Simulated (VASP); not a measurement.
# CF4 in VASP: further runs, part 2 of 2

VASP 6.6.1. The steps go on from the part before.

**4. Relaxation of the atoms, PBE+D3(BJ)**

File INCAR:

```
PREC     = Accurate       # precision mode
ENCUT    = 520            # plane-wave cutoff, eV
EDIFF    = 1E-6           # SCF threshold, eV
ISMEAR   = -1             # smearing method
SIGMA    = 0.02           # smearing width, eV
LREAL    = Auto         
LASPH    = True           # aspherical terms in the spheres
NELM     = 60             # most SCF steps
ALGO     = Normal         # electronic algorithm
ISIF     = 2              # what is computed and relaxed
LWAVE    = False          # write WAVECAR
LCHARG   = False          # write CHGCAR
GGA      = PE             # functional
IVDW     = 12             # dispersion correction
IBRION   = 2              # ionic algorithm
NSW      = 35             # ionic steps
EDIFFG   = -0.3           # ionic threshold
```

File KPOINTS:

```
Automatic mesh
0
Gamma
  1 1 1
```

File POSCAR:

```
CF4
1.0
    8.4371370000      0.0000000000      0.0000000000
    0.0000000000      8.4371370000      0.0000000000
    0.0000000000      0.0000000000      8.4371370000
C F
6 24
Direct
    0.2008842000      0.5641983000      0.0309762000
    0.9123099000      0.1298769000      0.8896953000
    0.6649600000      0.6297532000      0.1249462000
    0.5629890000      0.0666705000      0.6037636000
    0.0658798000      0.4578454000      0.6008990000
    0.4680919000      0.0524314000      0.0683233000
    0.2276570000      0.7160472000     -0.0013644000
    0.2461105000      0.5331947000      0.1786723000
    0.0471132000      0.5335521000      0.0156120000
    0.2826560000      0.4739992000     -0.0690151000
    0.9642391000      0.2781022000      0.8773105000
    0.7636256000      0.1305015000      0.9417853000
    0.9182025000      0.0601989000      0.7485180000
    1.0031723000      0.0507049000      0.9911674000
    0.5199309000      0.6909062000      0.1180423000
    0.7281515000      0.6602484000      0.2660052000
    0.6573035000      0.4738722000      0.1034223000
    0.7544539000      0.6939858000      0.0123150000
    0.6104828000      0.1329070000      0.7385888000
    0.4166671000      0.0109670000      0.6213078000
    0.5647317000      0.1744277000      0.4888458000
    0.6600744000     -0.0516198000      0.5663121000
    0.2040472000      0.3971669000      0.6461614000
   -0.0213079000      0.4904754000      0.7279988000
    0.0909023000      0.5900948000      0.5190166000
   -0.0101223000      0.3536443000      0.5104192000
    0.5475317000      0.1745595000      0.1282801000
    0.3749953000     -0.0093002000      0.1794224000
    0.3799902000      0.1014305000     -0.0527468000
    0.5698504000     -0.0569641000      0.0183374000
```

Potentials or basis: VASP PAW PBE potentials, release 64 (C, F).

Command:

```sh
$ cat potpaw_PBE.64/C/POTCAR potpaw_PBE.64/F/POTCAR > POTCAR
$ mpirun -np 1 vasp_gam > vasp.out
```

OUTCAR:

```text
PREC = Accurate
   ENCUT = 520
   EDIFF = 1E-6
   ISMEAR = -1
   LREAL = Auto
   LASPH = True
   NELM = 60
   ISIF = 2
   GGA = PE
   IVDW = 12
   IBRION = 2
   NSW = 35
   EDIFFG = -0.3
 IVDW          = 12

 ion  position               nearest neighbor table
   1  0.201  0.564  0.031-  10 1.33   9 1.33   8 1.33   7 1.33
   2  0.912  0.130  0.890-  11 1.33  14 1.33  13 1.33  12 1.33
   3  0.665  0.630  0.125-  16 1.33  18 1.33  17 1.33  15 1.33
   4  0.563  0.067  0.604-  21 1.33  19 1.33  20 1.33  22 1.33
   5  0.066  0.458  0.601-  25 1.33  24 1.33  26 1.33  23 1.33
   6  0.468  0.052  0.068-  30 1.33  27 1.33  28 1.33  29 1.33
   7  0.228  0.716  0.999-   1 1.33
   8  0.246  0.533  0.179-   1 1.33
   9  0.047  0.534  0.016-   1 1.33
  10  0.283  0.474  0.931-   1 1.33
  11  0.964  0.278  0.877-   2 1.33
  12  0.764  0.131  0.942-   2 1.33
[... 16 lines left out ...]
  29  0.380  0.101  0.947-   6 1.33
  30  0.570  0.943  0.018-   6 1.33

  LATTYP: Found a simple cubic cell.
 ALAT       =     8.4371370000

  Lattice vectors:

 A1 = (   8.4371370000,   0.0000000000,   0.0000000000)
 A2 = (   0.0000000000,   8.4371370000,   0.0000000000)
 A3 = (   0.0000000000,   0.0000000000,   8.4371370000)

Analysis of symmetry for initial positions (statically):
=====================================================================
 Subroutine PRICEL returns:
 Original cell was already a primitive cell.

 Routine SETGRP: Setting up the symmetry group for a
 simple cubic supercell.

 Subroutine GETGRP returns: Found  1 space group operations
 (whereof  1 operations were pure point group operations)
 out of a pool of 48 trial point group operations.

The static configuration has the point symmetry C_1 .

Analysis of symmetry for dynamics (positions and initial velocities):
=====================================================================
 Subroutine PRICEL returns:
 Original cell was already a primitive cell.

 Routine SETGRP: Setting up the symmetry group for a
[... 151 lines left out ...]
   EMIN   =  10.00;   EMAX   =-10.00  energy-range for DOS
   EFERMI =   0.00;   METHOD = LEGACY
   ISMEAR =    -1;   SIGMA  =   0.02  broadening in eV -4-tet -1-fermi 0-gaus
   EFERMI_NEDOS =   21; number of points for ismear=-14 and -15
   IALGO  =     38    algorithm
   IMIX   =      4    mixing-type and parameters
     AMIX     =   0.40;   BMIX     =  1.00
     AMIX_MAG =   1.60;   BMIX_MAG =  1.00
  volume/ion in A,a.u.               =      20.02       135.10
  Fermi-wavevector in a.u.,A,eV,Ry     =   1.119387  2.115334 17.048461  1.253027
  Thomas-Fermi vector in A             =   2.256025
   LORBIT       =      0    0 simple, 1 ext, 2 COOP (PROOUT), +10 PAW based schemes
   GGA     = PE    functional components
   LHFCALC =     F    Hartree Fock is set to
   AEXX    =    0.0000 exact exchange contribution
   IVDW    =    12    specifies the selected vdW correction
   LEPSILON=     F    determine dielectric tensor
   LRPA    =     F    only Hartree local field effects (RPA)
 conjugate gradient relaxation of ions
 non-spin polarized calculation
  energy-cutoff  :      520.00
  volume of cell :      600.60
 maximum number of plane-waves:      8140
 NGX is ok and might be reduce to    64
   NGX = 31   NGY = 31   NGZ = 31

--------------------------------------- Ionic step        1  -------------------------------------------

 number of electron     192.0000061 magnetization

 Free energy of the ion-electron system (eV)
  ---------------------------------------------------
  ext. energy  EPLUGINS =         0.00000000
  ---------------------------------------------------
  free energy    TOTEN  =      -152.12051142 eV

  energy without entropy =     -152.12051142  energy(sigma->0) =     -152.12051142

------------------------ aborting loop because EDIFF is reached ----------------------------------------

 Edisp (eV)   -0.85021

 E8    (eV) :    -0.1984
[... 189 lines left out ...]
  FREE ENERGIE OF THE ION-ELECTRON SYSTEM (eV)
  ---------------------------------------------------
  free  energy   TOTEN  =      -153.1793067152 eV

  energy  without entropy=     -153.1793067152  energy(sigma->0) =     -153.17930672

[... ionic steps 4 to 11 ...]

--------------------------------------- Ionic step       12  -------------------------------------------

 number of electron     191.9999997 magnetization

------------------------ aborting loop because EDIFF is reached ----------------------------------------
[... 131 lines left out ...]
--------------------------------------- Ionic step       14  -------------------------------------------

 number of electron     192.0000020 magnetization

 Free energy of the ion-electron system (eV)
  ---------------------------------------------------
  ext. energy  EPLUGINS =         0.00000000
  ---------------------------------------------------
  free energy    TOTEN  =      -153.27512403 eV

  energy without entropy =     -153.27512403  energy(sigma->0) =     -153.27512403

 E-fermi :  -6.1243     XC(G=0):  -6.1703

 val. band max:       -6.6076378590   @ k =   0.0000   0.0000   0.0000
 cond. band min:       2.0257932822   @ k =   0.0000   0.0000   0.0000
 fundamental gap:      8.6334311412
 Fermi energy:        -6.1243097101

 k-point     1 :       0.0000    0.0000    0.0000
  band No.  band energies     occupation
      1     -31.1199      2.00000
      2     -31.0871      2.00000
      3     -31.0666      2.00000
      4     -31.0525      2.00000
      5     -31.0307      2.00000
      6     -31.0179      2.00000
[... 100 lines left out ...]
    107       5.5853      0.00000
    108       5.6927      0.00000
 [bands above 108 left out]

------------------------ aborting loop because EDIFF is reached ----------------------------------------

 Edisp (eV)   -0.82914

 E8    (eV) :    -0.1915
[... 53 lines left out ...]
  FREE ENERGIE OF THE ION-ELECTRON SYSTEM (eV)
  ---------------------------------------------------
  free  energy   TOTEN  =      -154.1042620610 eV

  energy  without entropy=     -154.1042620610  energy(sigma->0) =     -154.10426206

 reached required accuracy - stopping structural energy minimisation
```

CONTCAR:

```text
CF4
   1.00000000000000
     8.4371369999999999    0.0000000000000000    0.0000000000000000
     0.0000000000000000    8.4371369999999999    0.0000000000000000
     0.0000000000000000    0.0000000000000000    8.4371369999999999
  C               F
     6    24
Direct
     0.1999382141370392    0.5679000356701259    0.0432212144073440
     0.9413955187216547    0.1164791968342335    0.9080087847197990
     0.6723175733134955    0.6175303900897960    0.1304954795654135
     0.5501139121618462    0.0673268362344376    0.5819063452029808
     0.0650062289718397    0.4711364841923034    0.5785977207874420
     0.4468770828379148    0.0600625547803721    0.0767993884608863
[... 22 lines left out ...]
     0.3516793371508951    0.1154793341415953    0.9617837709113369
     0.5506188428294728    0.9566901944747752    0.0137841238103568

  0.00000000E+00  0.00000000E+00  0.00000000E+00
  0.00000000E+00  0.00000000E+00  0.00000000E+00
  0.00000000E+00  0.00000000E+00  0.00000000E+00
  0.00000000E+00  0.00000000E+00  0.00000000E+00
  0.00000000E+00  0.00000000E+00  0.00000000E+00
  0.00000000E+00  0.00000000E+00  0.00000000E+00
[... 22 lines left out ...]
  0.00000000E+00  0.00000000E+00  0.00000000E+00
  0.00000000E+00  0.00000000E+00  0.00000000E+00
```

Run time: 17 min. Hardware: 1 thread of Intel Xeon Platinum 8259CL at 2.50GHz (Skylake/Cascade Lake), shared host; peak memory 0.61 GiB.

Results:

```yaml
Free_energy: -154.1043 eV
Energy_gained_by_relaxing: 37.8 meV/atom
Ionic_steps: 14
Pressure_after_relaxing: 0.4 GPa
Largest_force_after_relaxing: 0.233 eV/Å
Dispersion_energy_per_atom: -0.028 eV
```

Forces on the atoms (eV/Å):
```
C   -0.024  0.000 -0.032
C   -0.030 -0.107  0.004
C    0.117  0.004 -0.026
C   -0.043  0.025 -0.032
C    0.002  0.037 -0.069
C    0.056 -0.008 -0.174
F   -0.038  0.032 -0.006
F   -0.066 -0.047  0.059
F   -0.010  0.042  0.036
F    0.004  0.012  0.072
F    0.011 -0.111 -0.100
F    0.089  0.111  0.126
F    0.164  0.011 -0.046
F   -0.049 -0.090  0.022
F    0.033 -0.112  0.089
F    0.106  0.051  0.021
F   -0.005  0.054 -0.025
F    0.114 -0.024  0.007
F   -0.053  0.065 -0.036
F    0.024 -0.079  0.074
F    0.094  0.059  0.048
F   -0.070 -0.048 -0.048
F   -0.016 -0.142 -0.183
F   -0.066  0.203 -0.007
F   -0.110  0.040  0.111
F    0.120 -0.068 -0.019
F   -0.017 -0.009  0.051
F   -0.114  0.068  0.081
F   -0.079 -0.044  0.020
F   -0.144  0.079 -0.015
```

Stress tensor (GPa, compression positive):
```
 0.60  0.20 -0.06
 0.20  0.29  0.04
-0.06  0.04  0.31
```

The path:
| step | energy change (eV) | largest force (eV/Å) | pressure (GPa) |
| --- | --- | --- | --- |
| 1 | 0.0000 | 1.2745 | 3.38 |
| 2 | -0.0475 | 2.0674 | -0.86 |
| 3 | -0.2086 | 1.0673 | 1.05 |
| 4 | -0.3606 | 0.8198 | 0.71 |
| 5 | -0.3683 | 1.2991 | 0.63 |
| 6 | -0.4682 | 0.8141 | 0.90 |
| 7 | -0.5510 | 0.8339 | 1.49 |
| 8 | -0.6718 | 0.6499 | 1.17 |
| 9 | -0.8432 | 0.6492 | 0.22 |
| 10 | -0.9506 | 0.5473 | 0.39 |
| 11 | -0.9647 | 1.0423 | 0.49 |
| 12 | -1.0409 | 0.8057 | 0.59 |
| 13 | -1.1146 | 0.4235 | 0.82 |
| 14 | -1.1335 | 0.2327 | 0.40 |

Final structure:
```cif
data_structure
_symmetry_space_group_name_H-M 'P 1'
_symmetry_Int_Tables_number 1
_cell_length_a 8.4371
_cell_length_b 8.4371
_cell_length_c 8.4371
_cell_angle_alpha 90.000
_cell_angle_beta 90.000
_cell_angle_gamma 90.000
_cell_volume 600.60
loop_
_atom_site_label
_atom_site_type_symbol
_atom_site_fract_x
_atom_site_fract_y
_atom_site_fract_z
_atom_site_occupancy
C1 C 0.19994 0.56790 0.04322 1
C2 C 0.94140 0.11648 0.90801 1
C3 C 0.67232 0.61753 0.13050 1
C4 C 0.55011 0.06733 0.58191 1
C5 C 0.06501 0.47114 0.57860 1
C6 C 0.44688 0.06006 0.07680 1
F1 F 0.22554 0.72027 0.00437 1
F2 F 0.24759 0.54070 0.19238 1
F3 F 0.04430 0.53682 0.03219 1
F4 F 0.28135 0.47395 0.94352 1
F5 F 0.00709 0.26052 0.89302 1
F6 F 0.80048 0.13032 0.97962 1
F7 F 0.92020 0.05095 0.76422 1
F8 F 0.03682 0.02387 0.99545 1
F9 F 0.52071 0.66456 0.13256 1
F10 F 0.74000 0.65401 0.27008 1
F11 F 0.68038 0.46013 0.10785 1
F12 F 0.74769 0.69237 0.01180 1
F13 F 0.58931 0.14851 0.71317 1
F14 F 0.40353 0.00674 0.59783 1
F15 F 0.55180 0.16522 0.45641 1
F16 F 0.65527 0.94975 0.55959 1
F17 F 0.19567 0.40409 0.64021 1
F18 F 0.97549 0.52911 0.69657 1
F19 F 0.10865 0.58854 0.47999 1
F20 F 0.97974 0.36314 0.49779 1
F21 F 0.52500 0.18217 0.14165 1
F22 F 0.36101 0.98554 0.18816 1
F23 F 0.35168 0.11548 0.96178 1
F24 F 0.55062 0.95669 0.01378 1
```

Caveat: the k points lie up to 0.74 Å⁻¹ apart; the relaxation stopped at a loose force limit of 0.3 eV/Å, so its end isn't a converged minimum.

**5. The runs side by side**

| task | cell | pressure (GPa) | largest force (eV/Å) |
| --- | --- | --- | --- |
| single point | as given, atomic positions A | 0.9 | 3.22 |
| single point | as given, atomic positions B | 1.7 | 3.40 |
| relaxation of the atoms | atoms relaxed, atomic positions C | 0.4 | 0.23 |

Alike in all rows: level PBE+D3(BJ); potentials or basis VASP PAW PBE potentials, release 64 (C, F); no spin polarisation; k mesh 1 × 1 × 1; cutoff (eV) 520; smearing fermi-dirac 0.02 eV.

Caveats: all runs use coarse meshes; the relaxation stopped at a loose force limit of 0.3 eV/Å, so its end isn't a converged minimum (at least some runs).

Total energies depend on the potentials used, so only differences within one code and one set of settings carry meaning.
